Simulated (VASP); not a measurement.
Write the native input for VASP 6.6.1 that does the following.

- Task: relaxation of shape and atoms at fixed volume
- Functional: PBE
- Dispersion: D3(BJ)
- Potentials or basis: VASP PAW PBE potentials, release 64 (Bi_d)
- Cutoff: 600 eV
- k mesh: 12 × 12 × 12
- Occupations: gaussian, width 0.1 eV
- Spin: no spin polarisation
- Dipole correction: no
- Further INCAR settings: ALGO = Fast; EDIFF = 1e-07; IBRION = 2; EDIFFG = -0.01; NSW = 50; ISIF = 4

The structure of Bi lies in POSCAR:

```
Bi
1.0
    2.2257119868      1.2850154147      3.7866037395
   -2.2257119868      1.2850154147      3.7866037395
    0.0000000000     -2.5700308295      3.7866037395
Bi
2
Direct
    0.2385673339      0.2385673339      0.2385673339
    0.7614326661      0.7614326661      0.7614326661
```

One way to write it, as run:

INCAR

```
ALGO     = Fast           # electronic algorithm
EDIFF    = 1E-7           # SCF threshold, eV
EDIFFG   = -0.01          # ionic threshold
ENCUT    = 600            # plane-wave cutoff, eV
GGA      = PE             # functional
IBRION   = 2              # ionic algorithm
ISIF     = 4              # what is computed and relaxed
ISMEAR   = 0              # smearing method
IVDW     = 12             # dispersion correction
LASPH    = T              # aspherical terms in the spheres
LCHARG   = F              # write CHGCAR
LREAL    = F              # projectors in reciprocal space
LWAVE    = F              # write WAVECAR
NELM     = 100            # most SCF steps
NSW      = 50             # ionic steps
PREC     = Accurate       # precision mode
SIGMA    = 0.1            # smearing width, eV
```

KPOINTS

```
k-points
0
Gamma
  12 12 12
```

Potentials or basis: VASP PAW PBE potentials, release 64 (Bi_d).

Run with:

```console
$ cat potpaw_PBE.64/Bi_d/POTCAR > POTCAR
$ mpirun -np 1 vasp_std > vasp.out
```

Results of the run:

The energy gained by relaxing is 1.3 meV/atom, the ionic steps are 6 and the pressure after relaxing is 2.9 GPa. The band gap on the k mesh is zero (bands 15 and 16 overlap by 0.25 eV). The dispersion energy per atom is -0.492 eV.

Caveat: spin-orbit coupling is left out, which moves the levels of the heavy elements.

Run time: 26 min on 1 thread of Intel(R) Xeon(R) Platinum 8259CL CPU @ 2.50GHz (Skylake/Cascade Lake) (shared host), peak memory 0.42 GiB.
